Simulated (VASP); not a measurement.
# Cr (Im-3m) in VASP: a series of runs

Aim: see how the results for Cr move with the level of theory and the settings. Levels: PBE, PBEsol. Tasks: single point, relaxation of cell and atoms.

All numbers are computed with VASP 6.6.1; they aren't measurements. Logs are shortened: lines on timing, memory, paths and dates and some standing lists are left out, and cuts for length are marked.

### Step 1. The cell of the first run

Symmetry: Im-3m, No. 229, cubic system. The conventional cell has a = 2.815 Å, b = 2.815 Å, c = 2.815 Å, α = 90.00°, β = 90.00°, γ = 90.00°. Cr (site symmetry m-3m) has 14 Cr at 2.44 to 2.81 Å within 3.2 Å.

### Step 2. Single point, PBE, collinear spin, antiferromagnetic start

File INCAR:

```
SYSTEM = Cr
ALGO     = Normal         ! electronic algorithm
EDIFF    = 1E-6           ! SCF threshold, eV
ENCUT    = 500            ! plane-wave cutoff, eV
GGA      = PE             ! functional
GGA_COMPAT= .FALSE.      
ISIF     = 2              ! what is computed and relaxed
ISMEAR   = -1             ! smearing method
ISPIN    = 2              ! spin polarisation
LASPH    = .TRUE.         ! aspherical terms in the spheres
LCHARG   = .TRUE.         ! write CHGCAR
LELF     = .TRUE.         ! ELF
LMAXMIX  = 4              ! l up to which the mixer works
LORBIT   = 11             ! projections on sites
LREAL    = .FALSE.        ! projectors in reciprocal space
LVHAR    = .TRUE.       
LWAVE    = .FALSE.        ! write WAVECAR
MAGMOM   = 1.5 -1.5       ! initial moments
NBANDS   = 23             ! bands
NELM     = 200            ! most SCF steps
PREC     = Accurate       ! precision mode
SIGMA    = 0.05           ! smearing width, eV
```

File KPOINTS:

```
k-points
0
G
  9 9 9
  0 0 0
```

File POSCAR:

```
Cr
1.0
    2.8147530000      0.0000000000      0.0000000000
    0.0000000000      2.8147530000      0.0000000000
    0.0000000000      0.0000000000      2.8147530000
Cr
2
Direct
    0.0000000000      0.0000000000      0.0000000000
    0.5000000000      0.5000000000      0.5000000000
```

Potentials or basis: VASP PAW PBE potentials, release 64 (Cr_pv).

Command:

```bash
cat potpaw_PBE.64/Cr_pv/POTCAR > POTCAR
mpirun -np 1 vasp_std > vasp.out
```

OUTCAR:

```text
SYSTEM = Cr
   EDIFF = 1E-6
   ENCUT = 500
   GGA = PE
   ISIF = 2
   ISMEAR = -1
   ISPIN = 2
   LASPH = .TRUE.
   LORBIT = 11
   LREAL = .FALSE.
   NELM = 200
   PREC = Accurate

 ion  position               nearest neighbor table
   1  0.000  0.000  0.000-   2 2.44   2 2.44   2 2.44   2 2.44   2 2.44   2 2.44   2 2.44   2 2.44

   2  0.500  0.500  0.500-   1 2.44   1 2.44   1 2.44   1 2.44   1 2.44   1 2.44   1 2.44   1 2.44

  LATTYP: Found a simple cubic cell.
 ALAT       =     2.8147530000

  Lattice vectors:

 A1 = (   2.8147530000,   0.0000000000,   0.0000000000)
 A2 = (   0.0000000000,   2.8147530000,   0.0000000000)
 A3 = (   0.0000000000,   0.0000000000,   2.8147530000)

Analysis of symmetry for initial positions (statically):
=====================================================================
 Subroutine PRICEL returns following result:

  LATTYP: Found a body centered cubic cell.
 ALAT       =     2.8147530000
[... 12 lines left out ...]
 Subroutine GETGRP returns: Found 48 space group operations
 (whereof 48 operations were pure point group operations)
 out of a pool of 48 trial point group operations.

The static configuration has the point symmetry O_h .

Analysis of symmetry for dynamics (positions and initial velocities):
=====================================================================
 Subroutine PRICEL returns following result:

  LATTYP: Found a body centered cubic cell.
 ALAT       =     2.8147530000
[... 12 lines left out ...]
 Subroutine GETGRP returns: Found 48 space group operations
 (whereof 48 operations were pure point group operations)
 out of a pool of 48 trial point group operations.

The dynamic configuration has the point symmetry O_h .

Analysis of structural, dynamic, and magnetic symmetry:
=====================================================================
 Subroutine PRICEL returns following result:

  LATTYP: Found a body centered cubic cell.
 ALAT       =     2.8147530000
[... 12 lines left out ...]
 Subroutine GETGRP returns: Found 48 space group operations
 (whereof 48 operations were pure point group operations)
 out of a pool of 48 trial point group operations.

The overall configuration has the point symmetry O_h .

 Subroutine INISYM returns: Found 48 space group operations
 (whereof 48 operations are pure point group operations),
 and found     2 'primitive' translations

----------------------------------------------------------------------------------------

                                     Primitive cell

  volume of cell :      11.1504

  direct lattice vectors                    reciprocal lattice vectors
     1.407376500  1.407376500 -1.407376500     0.355270960  0.355270960  0.000000000
    -1.407376500  1.407376500  1.407376500    -0.000000000  0.355270960  0.355270960
[... 111 lines left out ...]
   IVDW    =     0    specifies the selected vdW correction
   LEPSILON=     F    determine dielectric tensor
   LRPA    =     F    only Hartree local field effects (RPA)
 spin polarized calculation
  energy-cutoff  :      500.00
  volume of cell :       22.30
 maximum number of plane-waves:       587
 NGX is ok and might be reduce to    24

 number of electron      24.0000016 magnetization       0.0000000

 number of electron      24.0000016 magnetization      -0.0000000

 Free energy of the ion-electron system (eV)
  ---------------------------------------------------
  ext. energy  EPLUGINS =         0.00000000
  ---------------------------------------------------
  free energy    TOTEN  =       -19.01905434 eV

  energy without entropy =      -19.01082766  energy(sigma->0) =      -19.01494100

 E-fermi :  11.4868     XC(G=0): -13.8689

 val. band max:       11.4571632382   @ k =   0.4444   0.1111   0.1111
 cond. band min:      11.5587920497   @ k =   0.3333   0.1111   0.0000
 fundamental gap:      0.1016288115
 Fermi energy:        11.4868475342

 spin component 1

 k-point     1 :       0.0000    0.0000    0.0000
  band No.  band energies     occupation
      1     -31.9895      1.00000
      2     -31.9895      1.00000
      3     -31.9895      1.00000
      4     -30.9500      1.00000
      5     -30.9500      1.00000
      6     -30.9500      1.00000
[... 613 lines left out ...]
     22      23.9351      0.00000
     23      27.6269      0.00000

 [... further k-points ...]

 spin component 2

 k-point     1 :       0.0000    0.0000    0.0000
  band No.  band energies     occupation
      1     -31.9895      1.00000
      2     -31.9895      1.00000
      3     -31.9895      1.00000
      4     -30.9500      1.00000
      5     -30.9500      1.00000
      6     -30.9500      1.00000
[... 613 lines left out ...]
     22      23.9351      0.00000
     23      27.6269      0.00000

 [... further k-points ...]

------------------------ aborting loop because EDIFF is reached ----------------------------------------

  FORCE on cell =-STRESS in cart. coord.  units (eV):
  Direction    XX          YY          ZZ          XY          YZ          ZX
  --------------------------------------------------------------------------------------
  -------------------------------------------------------------------------------------
  Total        1.6087252      1.6087252      1.6087252     -0.0000000      0.0000000      0.0000000
  in kB      115.5770430    115.5770430    115.5770430     -0.0000000      0.0000000      0.0000000
  external PRESSURE =     115.5770430 kB  Pullay stress =       0.0000000 kB

 VOLUME and BASIS-vectors are now :
 -----------------------------------------------------------------------------
  energy-cutoff  :      500.00
  volume of cell :       22.30
      direct lattice vectors                 reciprocal lattice vectors
     2.814753000  0.000000000  0.000000000     0.355270960  0.000000000  0.000000000
     0.000000000  2.814753000  0.000000000     0.000000000  0.355270960  0.000000000
     0.000000000  0.000000000  2.814753000     0.000000000  0.000000000  0.355270960

 POSITION                                       TOTAL-FORCE (eV/Angst)
 -----------------------------------------------------------------------------------
      0.00000      0.00000      0.00000         0.000000     -0.000000      0.000000
      1.40738      1.40738      1.40738        -0.000000      0.000000     -0.000000
 -----------------------------------------------------------------------------------
    total drift:                                0.000000      0.000000     -0.000000

  FREE ENERGIE OF THE ION-ELECTRON SYSTEM (eV)
  ---------------------------------------------------
  free  energy   TOTEN  =       -19.0190543435 eV

  energy  without entropy=      -19.0108276592  energy(sigma->0) =      -19.01494100

 total charge

# of ion       s       p       d       tot
------------------------------------------
    1        0.454   6.424   4.263  11.141
    2        0.454   6.424   4.263  11.141
--------------------------------------------------
tot          0.907  12.849   8.527  22.283

 magnetization (x)

# of ion       s       p       d       tot
------------------------------------------
    1        0.009   0.004   0.754   0.768
    2       -0.009  -0.004  -0.754  -0.768
--------------------------------------------------
tot          0.000   0.000  -0.000  -0.000
```

OSZICAR:

```text
N       E                     dE             d eps       ncg     rms          rms(c)
DAV:   1     0.234195798166E+03    0.23420E+03   -0.12812E+04  3228   0.125E+03
DAV:   2    -0.143505582033E+02   -0.24855E+03   -0.23931E+03  3297   0.374E+02
DAV:   3    -0.218770875562E+02   -0.75265E+01   -0.74767E+01  4025   0.770E+01
DAV:   4    -0.219403955453E+02   -0.63308E-01   -0.63253E-01  3478   0.709E+00
DAV:   5    -0.219412097649E+02   -0.81422E-03   -0.81406E-03  3549   0.763E-01    0.197E+01
DAV:   6    -0.190192945587E+02    0.29219E+01   -0.81550E+00  3465   0.352E+01    0.504E+00
DAV:   7    -0.190329254325E+02   -0.13631E-01   -0.23686E-01  3430   0.493E+00    0.325E+00
DAV:   8    -0.190286483265E+02    0.42771E-02   -0.86570E-03  3780   0.112E+00    0.101E+00
DAV:   9    -0.190185453302E+02    0.10103E-01   -0.45747E-03  3528   0.678E-01    0.284E-01
DAV:  10    -0.190190203038E+02   -0.47497E-03   -0.71268E-04  3682   0.313E-01    0.642E-02
DAV:  11    -0.190190446667E+02   -0.24363E-04   -0.75839E-05  3465   0.618E-02    0.372E-02
DAV:  12    -0.190190474961E+02   -0.28294E-05   -0.10548E-04  3969   0.519E-02    0.186E-02
DAV:  13    -0.190190482141E+02   -0.71800E-06   -0.14239E-05  3640   0.199E-02    0.122E-02
DAV:  14    -0.190190519576E+02   -0.37434E-05   -0.42589E-05  3595   0.329E-02    0.932E-03
DAV:  15    -0.190190541086E+02   -0.21510E-05   -0.47996E-05  3811   0.395E-02    0.256E-03
DAV:  16    -0.190190543435E+02   -0.23496E-06   -0.18662E-06  2124   0.936E-03
   1 F= -.19019054E+02 E0= -.19014941E+02  d E =-.822668E-02  mag=     0.0000
```

It took 24 s on 1 thread of Intel Xeon 8481C, shared host; peak memory 0.16 GiB.

What came out:

```
Free energy                                           : -19.0191 eV
Pressure                                              : 11.6 GPa
Band gap on the k mesh                                : zero (filled and empty bands overlap)
Net moment                                            : 0.00 μB per cell
Site moments                                          : Cr +0.77, -0.77 μB
Valence electrons inside the program's atomic spheres : Cr 11.14
```

Levels at points of the mesh, in eV from the Fermi level:
Spin up:
```
           k point  band 8  band 9  band 10  band 11  band 12  band 13  band 14  band 15  band 16  band 17
(0.00, 0.00, 0.00)   -4.52   -4.52    -0.95    -0.95    -0.95     1.26     1.26     2.68     2.68     2.68
```
Spin down:
```csv
k point,band 10,band 11,band 12,band 13,band 14,band 15
"(0.00, 0.00, 0.00)",-0.95,-0.95,-0.95,1.26,1.26,2.68
```

Caveat: the cell stands under pressure; an empty level that is flat over the whole mesh can mark a ghost state of the potentials, or a narrow d or f band; the antiferromagnetic order is the one typed at the start, and another may lie lower.

(Continued in part 2 of 2.)

The gap in the log of VASP goes by the Fermi energy; the results here count the filled bands.